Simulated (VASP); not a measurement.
# NaB (P1) in VASP: notebook

NaB is run at these levels: PBE; tasks: single point.

Everything below comes from runs of VASP 6.6.1. Logs are shortened: lines on timing, memory, paths and dates and some standing lists are left out, and cuts for length are marked.

### Step 1. The cell of the first run

The typed cell holds 2 atoms: a = 3.817 Å, b = 3.717 Å, c = 3.787 Å, α = 60.76°, β = 59.28°, γ = 62.02°.

### Step 2. Single point, PBE

File INCAR:

```
SYSTEM = NaB
PREC = Accurate ; ENCUT = 520
EDIFF = 1E-6 ; ISMEAR = -1
SIGMA = 0.15 ; LREAL = .False.
LASPH = .True. ; NELM = 80
ALGO = Normal ; ISIF = 2
LWAVE = .False. ; LCHARG = .True.
GGA = PE ; LELF = .True.
LVHAR = .True. ; NBANDS = 12
```

File KPOINTS:

```
regular mesh
0
Gamma
  6 6 6
  0 0 0
```

File POSCAR:

```
NaB
1.0
   -0.0491500000      2.7653000000      2.6300700000
    2.6486400000     -0.0261400000      2.6070700000
    2.6305600000      2.7242100000     -0.0080600000
Na B
1 1
Direct
    0.9879100000      0.0027100000      0.0092500000
    0.5059347966      0.4737462748      0.5187190978
```

Potentials or basis: VASP PAW PBE potentials, release 64 (Na_pv, B).

On the command line:

```console
$ cat potpaw_PBE.64/Na_pv/POTCAR potpaw_PBE.64/B/POTCAR > POTCAR
$ mpirun -np 1 vasp_std > vasp.out
```

OUTCAR:

```text
SYSTEM = NaB
   PREC = Accurate
   ENCUT = 520
   EDIFF = 1E-6
   ISMEAR = -1
   LREAL = .False.
   LASPH = .True.
   NELM = 80
   ISIF = 2
   GGA = PE

 ion  position               nearest neighbor table
   1  0.988  0.003  0.009-
   2  0.506  0.474  0.519-

  LATTYP: Found a triclinic cell.
 ALAT       =     3.7952150039
 B/A-ratio  =     1.3820859478
 C/A-ratio  =     0.9978306304
 COS(alpha) =     0.0041925728
 COS(beta)  =     0.5194708723
 COS(gamma) =     0.6869511886

  Lattice vectors:

 A1 = (   0.0180800000,  -2.7503500000,   2.6151300000)
 A2 = (  -0.0310700000,   0.0149500000,   5.2452000000)
 A3 = (  -2.6305600000,  -2.7242100000,   0.0080600000)

Analysis of symmetry for initial positions (statically):
=====================================================================
 Subroutine PRICEL returns:
 Original cell was already a primitive cell.

 Routine SETGRP: Setting up the symmetry group for a
 triclinic supercell.

 Subroutine GETGRP returns: Found  1 space group operations
 (whereof  1 operations were pure point group operations)
 out of a pool of  2 trial point group operations.

The static configuration has the point symmetry C_1 .

Analysis of symmetry for dynamics (positions and initial velocities):
=====================================================================
 Subroutine PRICEL returns:
 Original cell was already a primitive cell.

 Routine SETGRP: Setting up the symmetry group for a
 triclinic supercell.

 Subroutine GETGRP returns: Found  1 space group operations
 (whereof  1 operations were pure point group operations)
 out of a pool of  2 trial point group operations.

The dynamic configuration has the point symmetry C_1 .

 Subroutine INISYM returns: Found  1 space group operations
 (whereof  1 operations are pure point group operations),
 and found     1 'primitive' translations

----------------------------------------------------------------------------------------

                                     Primitive cell

  volume of cell :      38.5307

  direct lattice vectors                    reciprocal lattice vectors
    -0.049150000  2.765300000  2.630070000    -0.184320593  0.178543548  0.189049785
     2.648640000 -0.026140000  2.607070000     0.186530672 -0.179549466  0.192267172
     2.630560000  2.724210000 -0.008060000     0.188890595  0.184119470 -0.190056386

  length of vectors
     3.816617353  3.716556354  3.786981780     0.318734530  0.322487780  0.325117004

  position of ions in fractional coordinates (direct lattice)
[... 84 lines left out ...]
   NFREE  =      0    steps in history (QN), initial steepest desc. (CG)
   ISIF   =      2    stress and relaxation
   ISYM   =      2    0-nonsym 1-usesym 2-fastsym
   POTIM  = 0.5000    time-step for ionic-motion
   TEBEG  =    0.0;   TEEND  =   0.0 temperature during run
   PSTRESS=    0.0 pullay stress
   NELECT =      10.0000    total number of electrons
   NUPDOWN=      -1.0000    fix difference up-down
   EMIN   =  10.00;   EMAX   =-10.00  energy-range for DOS
   EFERMI =   0.00;   METHOD = LEGACY
   ISMEAR =    -1;   SIGMA  =   0.15  broadening in eV -4-tet -1-fermi 0-gaus
   EFERMI_NEDOS =   21; number of points for ismear=-14 and -15
   IALGO  =     38    algorithm
   IMIX   =      4    mixing-type and parameters
     AMIX     =   0.40;   BMIX     =  1.00
     AMIX_MAG =   1.60;   BMIX_MAG =  1.00
  volume/ion in A,a.u.               =      19.27       130.01
  Fermi-wavevector in a.u.,A,eV,Ry     =   1.044254  1.973353 14.836685  1.090466
  Thomas-Fermi vector in A             =   2.178998
   LORBIT       =      0    0 simple, 1 ext, 2 COOP (PROOUT), +10 PAW based schemes
   GGA     = PE    functional components
   LHFCALC =     F    Hartree Fock is set to
   AEXX    =    0.0000 exact exchange contribution
   IVDW    =     0    specifies the selected vdW correction
   LEPSILON=     F    determine dielectric tensor
   LRPA    =     F    only Hartree local field effects (RPA)
 non-spin polarized calculation
  energy-cutoff  :      520.00
  volume of cell :       38.53
 maximum number of plane-waves:      1049
   NGX = 15   NGY = 13   NGZ = 15

 number of electron      10.0000000 magnetization

 number of electron       9.9999999 magnetization

 Free energy of the ion-electron system (eV)
  ---------------------------------------------------
  ext. energy  EPLUGINS =         0.00000000
  ---------------------------------------------------
  free energy    TOTEN  =        -4.32402843 eV

  energy without entropy =       -4.23838919  energy(sigma->0) =       -4.28120881

 E-fermi :   0.8008     XC(G=0):  -8.3271

 val. band max:        0.7945953573   @ k =  -0.3333   0.3333   0.1667
 cond. band min:       0.8064844548   @ k =   0.5000  -0.3333   0.1667
 fundamental gap:      0.0118890975
 Fermi energy:         0.8008302360

 k-point     1 :       0.0000    0.0000    0.0000
  band No.  band energies     occupation
      1     -22.2737      2.00000
      2     -22.2706      2.00000
      3     -22.2673      2.00000
      4      -6.3958      2.00000
      5       3.0703      0.00000
      6       3.1663      0.00000
      7       3.2384      0.00000
      8       8.1843      0.00000
      9      10.7129      0.00000
     10      11.1570      0.00000
     11      11.3022      0.00000
     12      13.2827      0.00000
[... 331 lines left out ...]
 k-point    24 :       0.5000    0.0000    0.1667
  band No.  band energies     occupation
      1     -22.3061      2.00000
      2     -22.2803      2.00000
      3     -22.2765      2.00000
      4      -4.5085      2.00000
      5      -0.7368      1.99993
      6       1.7147      0.00451
      7       2.4896      0.00003
      8       8.6929      0.00000
      9      10.0399      0.00000
     10      11.2206      0.00000
     11      12.4035      0.00000
     12      15.0969      0.00000

 [... further k-points ...]
[... 5 lines left out ...]
  --------------------------------------------------------------------------------------
  -------------------------------------------------------------------------------------
  Total        0.2418185     -0.2941771      0.5400979     -0.0343861      0.0237721     -0.0368623
  in kB       10.0552657    -12.2324330     22.4582837     -1.4298369      0.9884871     -1.5328053
  external PRESSURE =       6.7603721 kB  Pullay stress =       0.0000000 kB

 VOLUME and BASIS-vectors are now :
 -----------------------------------------------------------------------------
  energy-cutoff  :      520.00
  volume of cell :       38.53
      direct lattice vectors                 reciprocal lattice vectors
    -0.049150000  2.765300000  2.630070000    -0.184320593  0.178543548  0.189049785
     2.648640000 -0.026140000  2.607070000     0.186530672 -0.179549466  0.192267172
     2.630560000  2.724210000 -0.008060000     0.188890595  0.184119470 -0.190056386

 POSITION                                       TOTAL-FORCE (eV/Angst)
 -----------------------------------------------------------------------------------
     -0.01705      2.75700      2.60526        -0.137115      0.126698     -0.081485
      2.59444      2.79978      2.56155         0.137115     -0.126698      0.081485
 -----------------------------------------------------------------------------------
    total drift:                                0.000373     -0.000611      0.000230

  FREE ENERGIE OF THE ION-ELECTRON SYSTEM (eV)
  ---------------------------------------------------
  free  energy   TOTEN  =        -4.3240284269 eV

  energy  without entropy=       -4.2383891923  energy(sigma->0) =       -4.28120881
```

It took 69 s on 1 thread of AMD EPYC 7R13, shared host; peak memory 0.15 GiB.

Results:

| Quantity | Value |
| --- | --- |
| Free energy | -4.3240 eV |
| Pressure | 0.7 GPa |
| Largest force | 0.204 eV/Å |
| Band gap on the k mesh | zero (bands 5 and 6 overlap by 2.98 eV) |

Forces in eV/Å, atoms in the order of the input:
```
Na  -0.137  0.127 -0.081
B    0.137 -0.127  0.081
```

### Step 3. Single point, PBE

File INCAR:

```
  PREC = Accurate
  ENCUT = 520
  EDIFF = 1E-6
  ISMEAR = -1
  SIGMA = 0.15
  LREAL = False
  LASPH = True
  NELM = 80
  ALGO = Normal
  ISIF = 2
  LWAVE = False
  LCHARG = False
  GGA = PE
  NBANDS = 12
```

File KPOINTS:

```
Automatic mesh
0
Gamma
  6 6 6
```

POSCAR, as its differences from that of step 2:

```diff
@@ -9,2 +9,2 @@
     0.9879100000      0.0027100000      0.0092500000
-    0.5059347966      0.4737462748      0.5187190978
+    0.4998852034      0.4675937252      0.5248009022
```

Potentials or basis: VASP PAW PBE potentials, release 64 (Na_pv, B).

On the command line:

```console
$ cat potpaw_PBE.64/Na_pv/POTCAR potpaw_PBE.64/B/POTCAR > POTCAR
$ mpirun -np 1 vasp_std > vasp.out
```

It took 56 s on 1 thread of AMD EPYC 7R13, shared host; peak memory 0.15 GiB.

It converged, with:

```
Free energy            : -4.3199 eV
Pressure               : 0.7 GPa
Largest force          : 0.257 eV/Å
Band gap on the k mesh : zero (bands 5 and 6 overlap by 2.98 eV)
```

Forces in eV/Å, atoms in the order of the input:
```
Na  -0.135  0.125 -0.179
B    0.135 -0.125  0.179
```

Stress tensor (GPa, compression positive):
```
 0.99 -0.14 -0.20
-0.14 -1.24  0.15
-0.20  0.15  2.39
```

Levels at points of the mesh, in eV from the Fermi level:
```tsv
k point	band 1	band 2	band 3	band 4	band 5	band 6	band 7	band 8	band 9	band 10
(0.00, 0.00, 0.00)	-23.08	-23.07	-23.07	-7.20	2.27	2.37	2.44	7.38	9.91	10.36
(0.50, 0.00, 0.00)	-23.11	-23.08	-23.08	-5.36	-2.00	1.76	1.90	7.14	10.27	10.74
(0.00, 0.50, 0.00)	-23.11	-23.08	-23.08	-5.30	-1.96	1.71	1.80	7.05	10.22	10.61
(0.50, 0.50, 0.00)	-23.11	-23.09	-23.08	-4.70	-1.37	0.72	1.01	5.88	6.80	11.64
(0.00, 0.00, 0.50)	-23.12	-23.08	-23.08	-5.26	-1.94	1.59	1.84	6.90	9.92	10.72
(0.50, 0.00, 0.50)	-23.10	-23.09	-23.08	-4.92	-1.56	1.03	1.17	6.21	7.03	11.31
(0.00, 0.50, 0.50)	-23.11	-23.09	-23.08	-4.76	-1.43	0.83	1.06	6.02	6.84	11.52
(0.50, 0.50, 0.50)	-23.12	-23.08	-23.08	-5.23	-1.92	1.60	1.77	6.87	9.91	10.60
```

### Step 4. Single point, PBE

This run uses another cell than the first one, of 19.17 Å³/atom.

File INCAR:

```
SYSTEM = NaB
ALGO = Normal ; EDIFF = 1E-7
ENCUT = 520 ; GGA = PE
ISIF = 2 ; ISMEAR = -1
LASPH = .TRUE. ; LCHARG = .FALSE.
LREAL = .FALSE. ; LWAVE = .FALSE.
NBANDS = 12 ; NELM = 80
PREC = Accurate ; SIGMA = 0.15
```

File KPOINTS:

```
k-points
0
G
  6 6 6
  0 0 0
```

File POSCAR:

```
NaB
1.0
   -0.0490679464      2.7606834639      2.6256792239
    2.6442182222     -0.0260963605      2.6027176213
    2.6261684059      2.7196620617     -0.0080465442
Na B
1 1
Direct
    0.9879100000      0.0027100000      0.0092500000
    0.5029100000      0.4706700000      0.5217600000
```

On the command line:

```console
$ cat potpaw_PBE.64/Na_pv/POTCAR potpaw_PBE.64/B/POTCAR > POTCAR
$ mpirun -np 1 vasp_std > vasp.out
```

Wall time 58 s (1 thread of AMD EPYC 7R13, shared host); peak memory 0.15 GiB.

Results (log left out):

```
Free energy            : -4.3214 eV
Pressure               : 0.8 GPa
Largest force          : 0.229 eV/Å
Band gap on the k mesh : zero (bands 5 and 6 overlap by 3.00 eV)
```

Forces on the atoms (eV/Å):
```
Na  -0.138  0.128 -0.132
B    0.138 -0.128  0.132
```

Stress tensor (GPa, compression positive):
```
 1.13 -0.15 -0.18
-0.15 -1.14  0.13
-0.18  0.13  2.46
```

Levels at points of the mesh, in eV from the Fermi level:
| k point | band 1 | band 2 | band 3 | band 4 | band 5 | band 6 | band 7 | band 8 | band 9 | band 10 |
| --- | --- | --- | --- | --- | --- | --- | --- | --- | --- | --- |
| (0.00, 0.00, 0.00) | -23.07 | -23.07 | -23.06 | -7.21 | 2.28 | 2.38 | 2.45 | 7.43 | 9.93 | 10.38 |
| (0.50, 0.00, 0.00) | -23.11 | -23.07 | -23.07 | -5.36 | -2.01 | 1.76 | 1.91 | 7.17 | 10.30 | 10.79 |
| (0.00, 0.50, 0.00) | -23.11 | -23.07 | -23.07 | -5.30 | -1.97 | 1.72 | 1.81 | 7.07 | 10.24 | 10.64 |
| (0.50, 0.50, 0.00) | -23.11 | -23.08 | -23.08 | -4.70 | -1.38 | 0.73 | 1.02 | 5.89 | 6.83 | 11.69 |
| (0.00, 0.00, 0.50) | -23.11 | -23.07 | -23.07 | -5.26 | -1.95 | 1.59 | 1.84 | 6.92 | 9.95 | 10.76 |
| (0.50, 0.00, 0.50) | -23.10 | -23.08 | -23.08 | -4.92 | -1.57 | 1.04 | 1.18 | 6.22 | 7.07 | 11.36 |
| (0.00, 0.50, 0.50) | -23.10 | -23.09 | -23.07 | -4.76 | -1.44 | 0.83 | 1.06 | 6.02 | 6.87 | 11.56 |
| (0.50, 0.50, 0.50) | -23.11 | -23.07 | -23.07 | -5.23 | -1.93 | 1.61 | 1.78 | 6.90 | 9.94 | 10.64 |

### Step 5. Single point, PBE

This run uses another cell than the first one, of 19.36 Å³/atom.

File INCAR:

```
PREC     = Accurate       # precision mode
ENCUT    = 520            # plane-wave cutoff, eV
EDIFF    = 1E-7           # SCF threshold, eV
ISMEAR   = -1             # smearing method
SIGMA    = 0.15           # smearing width, eV
LREAL    = F              # projectors in reciprocal space
LASPH    = T              # aspherical terms in the spheres
NELM     = 80             # most SCF steps
ALGO     = Normal         # electronic algorithm
ISIF     = 2              # what is computed and relaxed
LWAVE    = F              # write WAVECAR
LCHARG   = F              # write CHGCAR
GGA      = PE             # functional
NBANDS   = 12             # bands
```

File KPOINTS:

```
regular mesh
0
Gamma
  6 6 6
```

File POSCAR:

```
NaB
1.0
   -0.0492317805      2.7699011732      2.6344461645
    2.6530470630     -0.0261834943      2.6114078949
    2.6349369798      2.7287428037     -0.0080734110
Na B
1 1
Direct
    0.9879100000      0.0027100000      0.0092500000
    0.5029100000      0.4706700000      0.5217600000
```

Potentials or basis: VASP PAW PBE potentials, release 64 (Na_pv, B).

On the command line:

```console
$ cat potpaw_PBE.64/Na_pv/POTCAR potpaw_PBE.64/B/POTCAR > POTCAR
$ mpirun -np 1 vasp_std > vasp.out
```

OUTCAR:

```text
PREC = Accurate
   ENCUT = 520
   EDIFF = 1E-7
   ISMEAR = -1
   LREAL = F
   LASPH = T
   NELM = 80
   ISIF = 2
   GGA = PE

 ion  position               nearest neighbor table
   1  0.988  0.003  0.009-
   2  0.503  0.471  0.522-

  LATTYP: Found a triclinic cell.
 ALAT       =     3.8015298492
 B/A-ratio  =     1.3820859478
 C/A-ratio  =     0.9978306304
 COS(alpha) =     0.0041925728
 COS(beta)  =     0.5194708723
[... 548 lines left out ...]
     12      15.0332      0.00000

 [... further k-points ...]

------------------------ aborting loop because EDIFF is reached ----------------------------------------

  FORCE on cell =-STRESS in cart. coord.  units (eV):
  Direction    XX          YY          ZZ          XY          YZ          ZX
  --------------------------------------------------------------------------------------
  -------------------------------------------------------------------------------------
  Total        0.2022597     -0.3262898      0.5128474     -0.0336745      0.0298923     -0.0413798
  in kB        8.3684928    -13.5002396     21.2190591     -1.3932829      1.2367939     -1.7120875
  external PRESSURE =       5.3624374 kB  Pullay stress =       0.0000000 kB

 VOLUME and BASIS-vectors are now :
 -----------------------------------------------------------------------------
  energy-cutoff  :      520.00
  volume of cell :       38.72
      direct lattice vectors                 reciprocal lattice vectors
    -0.049231781  2.769901173  2.634446164    -0.184014412  0.178246964  0.188735748
     2.653047063 -0.026183494  2.611407895     0.186220820 -0.179251211  0.191947791
     2.634936980  2.728742804 -0.008073411     0.188576822  0.183813624 -0.189740677

 POSITION                                       TOTAL-FORCE (eV/Angst)
 -----------------------------------------------------------------------------------
     -0.01707      2.76158      2.60960        -0.134539      0.124511     -0.128490
      2.59876      2.80444      2.54979         0.134539     -0.124511      0.128490
 -----------------------------------------------------------------------------------
    total drift:                                0.000310     -0.000469      0.000173

  FREE ENERGIE OF THE ION-ELECTRON SYSTEM (eV)
  ---------------------------------------------------
  free  energy   TOTEN  =        -4.3230805037 eV

  energy  without entropy=       -4.2372379959  energy(sigma->0) =       -4.28015925
```

It took 66 s on 1 thread of AMD EPYC 7R13, shared host; peak memory 0.15 GiB.

Results:

* Free energy: -4.3231 eV
* Pressure: 0.5 GPa
* Largest force: 0.224 eV/Å
* Band gap on the k mesh: zero (bands 5 and 6 overlap by 2.96 eV)

Forces in eV/Å, atoms in the order of the input:
```
Na  -0.135  0.125 -0.128
B    0.135 -0.125  0.128
```

Levels at points of the mesh, in eV from the Fermi level:
```csv
k point,band 2,band 3,band 4,band 5,band 6,band 7,band 8,band 9
"(0.00, 0.00, 0.00)",-23.08,-23.07,-7.18,2.26,2.35,2.43,7.33,9.89
"(0.50, 0.00, 0.00)",-23.08,-23.08,-5.36,-1.99,1.75,1.89,7.11,10.25
"(0.00, 0.50, 0.00)",-23.08,-23.08,-5.30,-1.95,1.71,1.79,7.02,10.18
"(0.50, 0.50, 0.00)",-23.10,-23.09,-4.70,-1.36,0.72,1.01,5.88,6.77
"(0.00, 0.00, 0.50)",-23.08,-23.08,-5.26,-1.93,1.58,1.83,6.87,9.89
"(0.50, 0.00, 0.50)",-23.09,-23.09,-4.93,-1.55,1.03,1.17,6.20,7.00
"(0.00, 0.50, 0.50)",-23.10,-23.09,-4.76,-1.43,0.83,1.05,6.01,6.81
"(0.50, 0.50, 0.50)",-23.08,-23.08,-5.23,-1.92,1.60,1.77,6.85,9.88
```

### Step 6. Summary

| cell | gap on the mesh (eV) | pressure (GPa) | largest force (eV/Å) |
| --- | --- | --- | --- |
| a = 3.817, b = 3.717, c = 3.787 Å, angles 60.8, 59.3, 62.0°, 2 atoms, atomic positions A | none | 0.7 | 0.20 |
| a = 3.817, b = 3.717, c = 3.787 Å, angles 60.8, 59.3, 62.0°, 2 atoms, atomic positions B | none | 0.7 | 0.26 |
| a = 3.810, b = 3.710, c = 3.781 Å, angles 60.8, 59.3, 62.0°, 2 atoms, atomic positions C | none | 0.8 | 0.23 |
| a = 3.823, b = 3.723, c = 3.793 Å, angles 60.8, 59.3, 62.0°, 2 atoms, atomic positions C | none | 0.5 | 0.22 |

Alike in all rows: task single point; level PBE; potentials or basis VASP PAW PBE potentials, release 64 (Na_pv, B); no spin polarisation; k mesh 6 × 6 × 6; cutoff (eV) 520; smearing fermi-dirac 0.15 eV.

Absolute energies hang on the potentials; compare differences alone.
